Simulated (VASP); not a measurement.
# Al (Pm-3m) in VASP: further runs

The runs below take Al through single point, relaxation of cell and atoms, with r2SCAN0, HSE06.

Everything below comes from runs of VASP 6.6.1. Logs are shortened: lines on timing, memory, paths and dates and some standing lists are left out, and cuts for length are marked.

## Step 1: The cell of the first run

The structure is cubic, space group Pm-3m (No. 221). The conventional cell has a = 2.722 Å, b = 2.722 Å, c = 2.722 Å, α = 90.00°, β = 90.00°, γ = 90.00°. Al (site symmetry m-3m) has 6 Al at 2.72 Å within 3.6 Å.

This isn't the form of Al at room conditions, which is fcc.

## Step 2: Single point, r2SCAN0

The input, POSCAR:

```
Al
1.0
    2.7217600000      0.0000000000      0.0000000000
    0.0000000000      2.7217600000      0.0000000000
    0.0000000000      0.0000000000      2.7217600000
Al
1
Direct
    0.0000000000      0.0000000000      0.0000000000
```

The input, INCAR.step1:

```
PREC     = Accurate       # precision mode
ENCUT    = 440            # plane-wave cutoff, eV
EDIFF    = 1E-5           # SCF threshold, eV
ISMEAR   = -1             # smearing method
SIGMA    = 0.05           # smearing width, eV
LREAL    = F              # projectors in reciprocal space
LASPH    = T              # aspherical terms in the spheres
NELM     = 120            # most SCF steps
ALGO     = Normal         # electronic algorithm
ISIF     = 2              # what is computed and relaxed
LWAVE    = T              # write WAVECAR
LCHARG   = F              # write CHGCAR
NBANDS   = 8              # bands
GGA      = PE             # functional
GGA_COMPAT= F
```

The input, INCAR.step2:

```
PREC     = Accurate       # precision mode
ENCUT    = 440            # plane-wave cutoff, eV
EDIFF    = 1E-6           # SCF threshold, eV
ISMEAR   = -1             # smearing method
SIGMA    = 0.05           # smearing width, eV
LREAL    = F              # projectors in reciprocal space
LASPH    = T              # aspherical terms in the spheres
NELM     = 120            # most SCF steps
ALGO     = Normal         # electronic algorithm
ISIF     = 2              # what is computed and relaxed
LWAVE    = F              # write WAVECAR
LCHARG   = F              # write CHGCAR
METAGGA  = R2SCAN         # meta-GGA
LHFCALC  = T              # exact exchange
AEXX     = 0.25           # exact-exchange fraction
LMIXTAU  = T            
PRECFOCK = Normal       
NBANDS   = 8              # bands
ISTART   = 1            
GGA_COMPAT= F
```

The input, KPOINTS:

```
Automatic mesh
0
Gamma
  5 5 5
```

Potentials or basis: VASP PAW PBE potentials, release 64 (Al).

Launch:

```console
cat potpaw_PBE.64/Al/POTCAR > POTCAR
cp INCAR.step1 INCAR
mpirun -np 1 vasp_std > vasp.out
cp INCAR.step2 INCAR
mpirun -np 1 vasp_std > vasp.out
```

OUTCAR:

```text
PREC = Accurate
   ENCUT = 440
   EDIFF = 1E-6
   ISMEAR = -1
   LREAL = F
   LASPH = T
   NELM = 120
   ISIF = 2
   METAGGA = R2SCAN
   LHFCALC = T
   AEXX = 0.25
   PRECFOCK = Normal
   ISTART = 1

 ion  position               nearest neighbor table
   1  0.000  0.000  0.000-

  LATTYP: Found a simple cubic cell.
 ALAT       =     2.7217600000

  Lattice vectors:

 A1 = (   2.7217600000,   0.0000000000,   0.0000000000)
 A2 = (   0.0000000000,   2.7217600000,   0.0000000000)
 A3 = (   0.0000000000,   0.0000000000,   2.7217600000)

Analysis of symmetry for initial positions (statically):
=====================================================================
 Subroutine PRICEL returns:
 Original cell was already a primitive cell.

 Routine SETGRP: Setting up the symmetry group for a
 simple cubic supercell.

 Subroutine GETGRP returns: Found 48 space group operations
 (whereof 48 operations were pure point group operations)
 out of a pool of 48 trial point group operations.

The static configuration has the point symmetry O_h .

Analysis of symmetry for dynamics (positions and initial velocities):
=====================================================================
 Subroutine PRICEL returns:
 Original cell was already a primitive cell.

 Routine SETGRP: Setting up the symmetry group for a
 simple cubic supercell.

 Subroutine GETGRP returns: Found 48 space group operations
 (whereof 48 operations were pure point group operations)
 out of a pool of 48 trial point group operations.

The dynamic configuration has the point symmetry O_h .

 Subroutine INISYM returns: Found 48 space group operations
 (whereof 48 operations are pure point group operations),
 and found     1 'primitive' translations

----------------------------------------------------------------------------------------

                                     Primitive cell

  volume of cell :      20.1627

  direct lattice vectors                    reciprocal lattice vectors
     2.721760000  0.000000000  0.000000000     0.367409323  0.000000000  0.000000000
     0.000000000  2.721760000  0.000000000     0.000000000  0.367409323  0.000000000
     0.000000000  0.000000000  2.721760000     0.000000000  0.000000000  0.367409323
[... 72 lines left out ...]
   NFREE  =      0    steps in history (QN), initial steepest desc. (CG)
   ISIF   =      2    stress and relaxation
   ISYM   =      3    0-nonsym 1-usesym 2-fastsym
   POTIM  = 0.5000    time-step for ionic-motion
   TEBEG  =    0.0;   TEEND  =   0.0 temperature during run
   PSTRESS=    0.0 pullay stress
   NELECT =       3.0000    total number of electrons
   NUPDOWN=      -1.0000    fix difference up-down
   EMIN   =  10.00;   EMAX   =-10.00  energy-range for DOS
   EFERMI =   0.00;   METHOD = LEGACY
   ISMEAR =    -1;   SIGMA  =   0.05  broadening in eV -4-tet -1-fermi 0-gaus
   EFERMI_NEDOS =   21; number of points for ismear=-14 and -15
   IALGO  =     38    algorithm
   IMIX   =      1    mixing-type and parameters
     AMIX     =   0.40;   BMIX     =  1.00
     AMIX_MAG =   1.60;   BMIX_MAG =  1.00
  volume/ion in A,a.u.               =      20.16       136.06
  Fermi-wavevector in a.u.,A,eV,Ry     =   0.867492  1.639322 10.238958  0.752542
  Thomas-Fermi vector in A             =   1.986034
   LORBIT       =      0    0 simple, 1 ext, 2 COOP (PROOUT), +10 PAW based schemes
   METAGGA = R2SCAN    functional components
   LHFCALC =     T    Hartree Fock is set to
   PRECFOCK=normal    Normal, Fast or Accurate (Low or Medium for compatibility)
   ENCUT4O =  -1.0   cutoff for four orbital integrals eV
   NKREDX  =     1    reduce k-point grid by
   NKREDY  =     1    reduce k-point grid by
   NKREDZ  =     1    reduce k-point grid by
   AEXX    =    0.2500 exact exchange contribution
   HFSCREEN=    0.0000 screening length (either q_TF or 0.3 A-1)
   HFSCREENC=   0.0000 screening length for correlation (either q_TF or 0.3 A-1)
   ENCUTFOCK=  -1.0 apply spherical cutoff to Coloumb kernel
   IVDW    =     0    specifies the selected vdW correction
   LEPSILON=     F    determine dielectric tensor
   LRPA    =     F    only Hartree local field effects (RPA)
 non-spin polarized calculation
  energy-cutoff  :      440.00
  volume of cell :       20.16
 maximum number of plane-waves:       437
 NGX is ok and might be reduce to    20

 number of electron       3.0000000 magnetization

 Free energy of the ion-electron system (eV)
  ---------------------------------------------------
  ext. energy  EPLUGINS =         0.00000000
  ---------------------------------------------------
  free energy    TOTEN  =        -6.27722433 eV

  energy without entropy =       -6.27142748  energy(sigma->0) =       -6.27432591

 E-fermi :   5.2742     XC(G=0):  -7.7873

 val. band max:        5.2298421721   @ k =   0.4000   0.4000   0.0000
 cond. band min:       6.5350711568   @ k =   0.4000   0.4000   0.2000
 fundamental gap:      1.3052289847
 Fermi energy:         5.2742119343

 k-point     1 :       0.0000    0.0000    0.0000
  band No.  band energies     occupation
      1      -6.1493      2.00000
      2      15.1358      0.00000
      3      15.1358      0.00000
      4      16.3313      0.00000
      5      16.3313      0.00000
      6      16.3313      0.00000
      7      23.2386      0.00000
      8      32.2371      0.00000
[... 89 lines left out ...]
 k-point    10 :       0.4000    0.4000    0.4000
  band No.  band energies     occupation
      1       4.7510      1.99994
      2       8.9135      0.00000
      3       8.9135      0.00000
      4      12.2687      0.00000
      5      14.0095      0.00000
      6      14.0095      0.00000
      7      16.6650      0.00000
      8      20.1414      0.00000

------------------------ aborting loop because EDIFF is reached ----------------------------------------

  FORCE on cell =-STRESS in cart. coord.  units (eV):
  Direction    XX          YY          ZZ          XY          YZ          ZX
  --------------------------------------------------------------------------------------
  -------------------------------------------------------------------------------------
  Total       -0.2309309     -0.2309309     -0.2309309      0.0000000     -0.0000000      0.0000000
  in kB      -18.3502986    -18.3502986    -18.3502986      0.0000000     -0.0000000      0.0000000
  external PRESSURE =     -18.3502986 kB  Pullay stress =       0.0000000 kB

 VOLUME and BASIS-vectors are now :
 -----------------------------------------------------------------------------
  energy-cutoff  :      440.00
  volume of cell :       20.16
      direct lattice vectors                 reciprocal lattice vectors
     2.721760000  0.000000000  0.000000000     0.367409323  0.000000000  0.000000000
     0.000000000  2.721760000  0.000000000     0.000000000  0.367409323  0.000000000
     0.000000000  0.000000000  2.721760000     0.000000000  0.000000000  0.367409323

 POSITION                                       TOTAL-FORCE (eV/Angst)
 -----------------------------------------------------------------------------------
      0.00000      0.00000      0.00000         0.000000      0.000000      0.000000
 -----------------------------------------------------------------------------------
    total drift:                                0.000000      0.000000      0.000000

  FREE ENERGIE OF THE ION-ELECTRON SYSTEM (eV)
  ---------------------------------------------------
  free  energy   TOTEN  =        -6.2772243315 eV

  energy  without entropy=       -6.2714274829  energy(sigma->0) =       -6.27432591
```

OUTCAR.step1:

```text
PREC = Accurate
   ENCUT = 440
   EDIFF = 1E-5
   ISMEAR = -1
   LREAL = F
[... 309 lines left out ...]

 POSITION                                       TOTAL-FORCE (eV/Angst)
 -----------------------------------------------------------------------------------
      0.00000      0.00000      0.00000         0.000000      0.000000      0.000000
 -----------------------------------------------------------------------------------
    total drift:                               -0.000000      0.000000      0.000000

  FREE ENERGIE OF THE ION-ELECTRON SYSTEM (eV)
  ---------------------------------------------------
  free  energy   TOTEN  =        -3.4174015157 eV

  energy  without entropy=       -3.4115619418  energy(sigma->0) =       -3.41448173
```

OSZICAR.step1:

```text
N       E                     dE             d eps       ncg     rms          rms(c)
DAV:   1    -0.243263711890E+01   -0.24326E+01   -0.61687E+02   160   0.157E+02
DAV:   2    -0.341894746117E+01   -0.98631E+00   -0.98444E+00   208   0.158E+01
DAV:   3    -0.342416861410E+01   -0.52212E-02   -0.52212E-02   216   0.121E+00
DAV:   4    -0.342419642760E+01   -0.27813E-04   -0.27814E-04   208   0.731E-02
DAV:   5    -0.342419650472E+01   -0.77123E-07   -0.77015E-07   216   0.286E-03    0.100E+00
DAV:   6    -0.342015866623E+01    0.40378E-02   -0.20814E-03   176   0.176E-01    0.588E-01
DAV:   7    -0.341739062609E+01    0.27680E-02   -0.53696E-03   184   0.275E-01    0.961E-02
DAV:   8    -0.341740193390E+01   -0.11308E-04   -0.47248E-05   232   0.430E-02    0.866E-03
DAV:   9    -0.341740151570E+01    0.41820E-06   -0.64695E-07   112   0.334E-03
   1 F= -.34174015E+01 E0= -.34144817E+01  d E =-.583957E-02
```

Run time: 41 s. Hardware: 1 thread of Intel Xeon 8259CL, shared host; peak memory 0.12 GiB.

What came out:

| Item | Value |
| --- | --- |
| Free energy | -6.2772 eV |
| Pressure | -1.8 GPa |
| Band gap on the k mesh | zero (an odd number of electrons rules out a gap without spin polarisation) |

Caveat: the k points lie up to 0.46 Å⁻¹ apart, too coarse for converged energies and pressures of a metal; the PAW data sets were made with another functional, which shifts forces and pressure a little.

(Part 1 of 2 ends here.)

The gap in the log of VASP goes by the Fermi energy; the results here count the filled bands.